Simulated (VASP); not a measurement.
# BeTe (Imm2) in VASP: G0W0 quasiparticle levels with PBE

Aim: the G0W0 quasiparticle levels of BeTe with PBE.

Everything below comes from runs of VASP 6.6.1. Logs are shortened: lines on timing, memory, paths and dates and some standing lists are left out, and cuts for length are marked.

**1. The cell of the first run**

Symmetry: Imm2, No. 44, orthorhombic system. Conventional cell: a = 3.960 Å, b = 4.040 Å, c = 5.657 Å, α = 90.00°, β = 90.00°, γ = 90.00°. Within 3.2 Å of Be (site symmetry mm2) lie 4 Te at 2.44 to 2.46 Å. Within 3.2 Å of Te (site symmetry mm2) lie 4 Be at 2.44 to 2.46 Å.

**2. G0W0 quasiparticle levels, PBE**

The input, POSCAR:

```
BeTe
1.0
    0.0282862363      2.8286236274      2.8286236274
    2.8286236274      0.0282862363      2.8286236274
    2.8569098637      2.8569098637      0.0000000000
Be Te
1 1
Direct
    0.0010976158      0.0010976158     -0.0010976158
    0.2489023842      0.2489023842      0.2510976158
```

The input, INCAR.step1:

```
PREC = Accurate ; ENCUT = 500
EDIFF = 1E-8 ; ISMEAR = 0
SIGMA = 0.01 ; LREAL = F
LASPH = T ; NELM = 100
ALGO = Normal ; LWAVE = T
LCHARG = F ; GGA = PE
```

The input, INCAR.step2:

```
PREC = Accurate ; ENCUT = 500
EDIFF = 1E-8 ; ISMEAR = 0
SIGMA = 0.01 ; LREAL = F
LASPH = T ; NELM = 1
ALGO = Exact ; LWAVE = T
LCHARG = F ; GGA = PE
NBANDS = 192 ; LOPTICS = T
ISTART = 1
```

The input, INCAR.step3:

```
PREC = Accurate ; ENCUT = 500
EDIFF = 1E-8 ; ISMEAR = 0
SIGMA = 0.01 ; LREAL = F
LASPH = T ; ALGO = EVGW0
LWAVE = F ; LCHARG = F
GGA = PE ; NELMGW = 1
NBANDS = 192 ; ENCUTGW = 150.0
NOMEGA = 96 ; PRECFOCK = Fast
ISTART = 1 ; NBANDSGW = 12
OMEGAMAX = 20
```

The input, KPOINTS:

```
Automatic mesh
0
Gamma
  4 4 4
```

Potentials or basis: VASP PAW PBE potentials, release 64 (Be_GW, Te_GW).

The run is started by

```console
$ cat potpaw_PBE.64/Be_GW/POTCAR potpaw_PBE.64/Te_GW/POTCAR > POTCAR
$ cp INCAR.step1 INCAR
$ mpirun -np 1 vasp_std > vasp.out
$ cp INCAR.step2 INCAR
$ mpirun -np 1 vasp_std > vasp.out
$ cp INCAR.step3 INCAR
$ mpirun -np 1 vasp_std > vasp.out
```

OUTCAR:

```text
PREC = Accurate
   ENCUT = 500
   EDIFF = 1E-8
   ISMEAR = 0
   LREAL = F
   LASPH = T
   GGA = PE
   NELMGW = 1
   ENCUTGW = 150.0
   PRECFOCK = Fast
   ISTART = 1

 ion  position               nearest neighbor table
   1  0.001  0.001  0.999-   2 2.44   2 2.44   2 2.46   2 2.46
   2  0.249  0.249  0.251-   1 2.44   1 2.44   1 2.46   1 2.46

  LATTYP: Found a body centered orthorhombic cell.
 ALAT       =     3.9602751177
 B/A-ratio  =     1.0202020202
 C/A-ratio  =     1.4284985479

  Lattice vectors:

 A1 = (   2.8286236274,   0.0282862363,  -2.8286236274)
 A2 = (  -2.8286236274,  -0.0282862363,  -2.8286236274)
 A3 = (   0.0282862363,   2.8286236274,   2.8286236274)

Analysis of symmetry for initial positions (statically):
=====================================================================
 Subroutine PRICEL returns:
 Original cell was already a primitive cell.

 Routine SETGRP: Setting up the symmetry group for a
 body centered orthorhombic supercell.

 Subroutine GETGRP returns: Found  4 space group operations
 (whereof  4 operations were pure point group operations)
 out of a pool of  8 trial point group operations.

The static configuration has the point symmetry C_2v.

Analysis of symmetry for dynamics (positions and initial velocities):
=====================================================================
 Subroutine PRICEL returns:
 Original cell was already a primitive cell.

 Routine SETGRP: Setting up the symmetry group for a
 body centered orthorhombic supercell.

 Subroutine GETGRP returns: Found  4 space group operations
 (whereof  4 operations were pure point group operations)
 out of a pool of  8 trial point group operations.

The dynamic configuration has the point symmetry C_2v.

 Subroutine INISYM returns: Found  4 space group operations
 (whereof  4 operations are pure point group operations),
 and found     1 'primitive' translations

----------------------------------------------------------------------------------------

                                     Primitive cell

  volume of cell :      45.2597

  direct lattice vectors                    reciprocal lattice vectors
     0.028286236  2.828623627  2.828623627    -0.178549914  0.178549914  0.176764415
     2.828623627  0.028286236  2.828623627     0.178549914 -0.178549914  0.176764415
     2.856909864  2.856909864  0.000000000     0.175014272  0.175014272 -0.176764415

  length of vectors
     4.000377902  4.000377902  4.040280676     0.308230112  0.308230112  0.304147413

  position of ions in fractional coordinates (direct lattice)
     0.001097616  0.001097616  0.998902384
     0.248902384  0.248902384  0.251097616

  ion indices of the primitive-cell ions
   primitive index   ion index
                 1           1
                 2           2

----------------------------------------------------------------------------------------

 KPOINTS: Automatic mesh

Automatic generation of k-mesh.
 Grid dimensions read from file:
 generate k-points for:    4    4    4

 Generating k-lattice:

  Cartesian coordinates                     Fractional coordinates (reciprocal lattice)
    -0.044637478  0.044637478  0.044191104     0.250000000  0.000000000  0.000000000
     0.044637478 -0.044637478  0.044191104     0.000000000  0.250000000  0.000000000
     0.043753568  0.043753568 -0.044191104     0.000000000  0.000000000  0.250000000

  Length of vectors
     0.077057528  0.077057528  0.076036853

  Shift w.r.t. Gamma in fractional coordinates (k-lattice)
     0.000000000  0.000000000  0.000000000

 Subroutine IBZKPT returns following result:
 ===========================================

 Found     18 irreducible k-points:

 Following reciprocal coordinates:
            Coordinates               Weight
  0.000000  0.000000  0.000000      1.000000
  0.250000  0.000000  0.000000      4.000000
  0.500000  0.000000  0.000000      2.000000
  0.250000  0.250000  0.000000      2.000000
  0.500000  0.250000  0.000000      4.000000
 -0.250000  0.250000  0.000000      2.000000
[... 10 lines left out ...]
  0.250000  0.250000  0.500000      2.000000
 -0.250000  0.250000  0.500000      2.000000
   k-points           NKPTS =     18   k-points in BZ     NKDIM =     64   number of bands    NBANDS=    192
   number of dos      NEDOS =    301   number of ions     NIONS =      2
   total plane-waves  NPLWV =  27000
   dimension x,y,z NGX =    30 NGY =   30 NGZ =   30
   dimension x,y,z NGXF=    60 NGYF=   60 NGZF=   60
   ions per type =               1   1
   NGX,Y,Z   is equivalent  to a cutoff of  12.47, 12.47, 12.34 a.u.
   NGXF,Y,Z  is equivalent  to a cutoff of  24.93, 24.93, 24.69 a.u.
 SYSTEM =  unknown system
   PREC   = accura    normal or accurate (medium, high low for compatibility)
   ISTART =      1    job   : 0-new  1-cont  2-samecut
   ICHARG =      0    charge: 1-file 2-atom 10-const
   ISPIN  =      1    spin polarized calculation?
   LNONCOLLINEAR =      F non collinear calculations
   LSORBIT =      F    spin-orbit coupling
   LASPH  =      T    aspherical Exc in radial PAW
   ENCUT  =  500.0 eV  36.75 Ry    6.06 a.u.   7.29  7.29  7.37*2*pi/ulx,y,z
   NELM   =     60;   NELMIN=  2; NELMDL=  0     # of ELM steps
   EDIFF  = 0.1E-07   stopping-criterion for ELM
   LREAL  =      F    real-space projection
   EDIFFG = 0.1E-06   stopping-criterion for IOM
   NSW    =      0    number of steps for IOM
   IBRION =     -1    ionic relax: 0-MD 1-quasi-New 2-CG
   NFREE  =      0    steps in history (QN), initial steepest desc. (CG)
   ISIF   =      0    stress and relaxation
   ISYM   =      3    0-nonsym 1-usesym 2-fastsym
   POTIM  = 0.5000    time-step for ionic-motion
   TEBEG  =    0.0;   TEEND  =   0.0 temperature during run
   PSTRESS=    0.0 pullay stress
   NELECT =       8.0000    total number of electrons
   NUPDOWN=      -1.0000    fix difference up-down
   EMIN   =  10.00;   EMAX   =-10.00  energy-range for DOS
   EFERMI =   0.00;   METHOD = LEGACY
   ISMEAR =     0;   SIGMA  =   0.01  broadening in eV -4-tet -1-fermi 0-gaus
   EFERMI_NEDOS =   21; number of points for ismear=-14 and -15
   IALGO  =     38    algorithm
   IMIX   =      4    mixing-type and parameters
     AMIX     =   0.40;   BMIX     =  1.00
     AMIX_MAG =   1.60;   BMIX_MAG =  1.00
  volume/ion in A,a.u.               =      22.63       152.71
  Fermi-wavevector in a.u.,A,eV,Ry     =   0.918757  1.736200 11.484882  0.844115
  Thomas-Fermi vector in A             =   2.043875
   LORBIT       =      0    0 simple, 1 ext, 2 COOP (PROOUT), +10 PAW based schemes
   GGA     = PE    functional components
   LHFCALC =     T    Hartree Fock is set to
   PRECFOCK=fast      Normal, Fast or Accurate (Low or Medium for compatibility)
   ENCUT4O =  -1.0   cutoff for four orbital integrals eV
   NKREDX  =     1    reduce k-point grid by
   NKREDY  =     1    reduce k-point grid by
   NKREDZ  =     1    reduce k-point grid by
   AEXX    =    1.0000 exact exchange contribution
   HFSCREEN=    0.0000 screening length (either q_TF or 0.3 A-1)
   HFSCREENC=   0.0000 screening length for correlation (either q_TF or 0.3 A-1)
   ENCUTFOCK=  -1.0 apply spherical cutoff to Coloumb kernel
   IVDW    =     0    specifies the selected vdW correction
   LEPSILON=     F    determine dielectric tensor
   LRPA    =     F    only Hartree local field effects (RPA)
   LRPAFORCE           =     F    calculate RPA forces
   ENCUTGW             = 150.0    cutoff for response function in eV
   ENCUTGWSOFT         = 120.0    soft cutoff for Coulomb kernel in GW response function in eV
   ENCUTLF             =  -1.0    cutoff for local field effects
   NELMGW              =     1    number of iterations in solving QP/BSE equation
   NELMHF              =     1    number of iterations in the inner HF iteration
   NKREDLFX            =     1    NKREDLFY  =   1   NKREDLFZ  =   1
 non-spin polarized calculation
 Gauss-broadening in eV      SIGMA  =   0.01
  energy-cutoff  :      500.00
  volume of cell :       45.26
 maximum number of plane-waves:      1164
 NGX is ok and might be reduce to    30
  NGX = 18; NGY = 18; NGZ = 18
   NGX = 15   NGY = 15   NGZ = 15
 maximum number of plane-waves:       200
 NGX is ok and might be reduce to    18

 QP shifts <psi_nk| G(iteration)W_0 |psi_nk>: iteration 1
 for sc-GW calculations column KS-energies equals QP-energies in previous step
 and V_xc(KS)=  KS-energies - (<T + V_ion + V_H > + <T+V_H+V_ion>^1  + <V_x>^1)

 k-point   1 :       0.0000    0.0000    0.0000
  band No.  KS-energies  QP-energies   sigma(KS)   V_xc(KS)     V^pw_x(r,r')   Z            occupation Imag(sigma)

      1      -7.4962      -8.3839     -12.0001     -10.7683     -17.5919       0.7206       2.0000       1.0967
      2       4.6423       3.8757     -12.0131     -11.0342     -12.9392       0.7831       2.0000       0.0244
      3       4.7106       3.9459     -12.0389     -11.0625     -12.9598       0.7832       2.0000       0.0240
      4       4.7895       4.0269     -12.0663     -11.0924     -12.9796       0.7830       2.0000       0.0239
      5       8.2195       8.5293      -8.9648      -9.3659      -4.7201       0.7723       0.0000      -0.0664
      6       8.2345       8.5014      -8.9400      -9.2854      -4.7553       0.7727       0.0000      -0.0654
      7       8.4270       8.7037      -8.9620      -9.3212      -4.7279       0.7705       0.0000      -0.0675
      8       8.5457       8.9180      -9.0669      -9.5490      -4.6952       0.7723       0.0000      -0.0688
      9      13.0095      12.9842      -7.8525      -7.8184      -2.4137       0.7435       0.0000      -0.1801
     10      15.1053      15.2634      -8.9721      -9.1816      -3.7433       0.7546       0.0000      -0.2228
     11      15.1113      15.2692      -8.9724      -9.1815      -3.7431       0.7549       0.0000      -0.2226
     12      15.9512      15.9747      -7.7500      -7.7809      -2.1029       0.7572       0.0000      -0.3674

 k-point   2 :       0.2500    0.0000    0.0000
  band No.  KS-energies  QP-energies   sigma(KS)   V_xc(KS)     V^pw_x(r,r')   Z            occupation Imag(sigma)
[... 257 lines left out ...]
      1      -5.6682      -6.3159     -12.4189     -11.5106     -17.3360       0.7131       2.0000       0.7506
      2       0.1760      -0.7540     -11.3416     -10.0548     -13.9699       0.7227       2.0000       0.0991
      3       1.0882       0.1983     -10.9524      -9.7628     -12.9692       0.7481       2.0000       0.0612
      4       1.5645       0.7110     -10.9026      -9.7701     -12.6762       0.7536       2.0000       0.0505
      5      10.0006      10.0223      -8.6166      -8.6445      -4.3101       0.7762       0.0000      -0.0791
      6      10.2383      10.6021      -8.7834      -9.2675      -3.7748       0.7514       0.0000      -0.0980
      7      10.2828      10.4364      -8.4573      -8.6581      -3.8081       0.7651       0.0000      -0.0864
      8      10.8495      11.0974      -9.5520      -9.8834      -4.6490       0.7481       0.0000      -0.1099
      9      15.6119      15.8787      -9.3248      -9.6918      -3.1884       0.7268       0.0000      -0.3680
     10      16.3072      16.4332      -9.6290      -9.7999      -3.4881       0.7371       0.0000      -0.4582
     11      17.6904      17.9073      -8.8920      -9.1823      -2.7351       0.7472       0.0000      -0.4940
     12      18.6026      18.7922      -9.0568      -9.3041      -2.8751       0.7669       0.0000      -0.6564
```

It took 15 min on 1 thread of Intel Xeon 8259CL, shared host; peak memory 0.69 GiB.

Results:

| Property | Result |
| --- | --- |
| Quasiparticle gap | 2.71 eV |
| Least direct quasiparticle gap | 4.50 eV |
| Band gap of the starting levels on the mesh | 1.90 eV |
| Least direct gap of the starting levels on the mesh | 3.43 eV |

Caveat: the k points lie up to 0.48 Å⁻¹ apart; bands, screening cutoff and mesh are small and nothing is extrapolated, so the quasiparticle values aren't converged; spin-orbit coupling is left out, which moves the levels of the heavy elements.
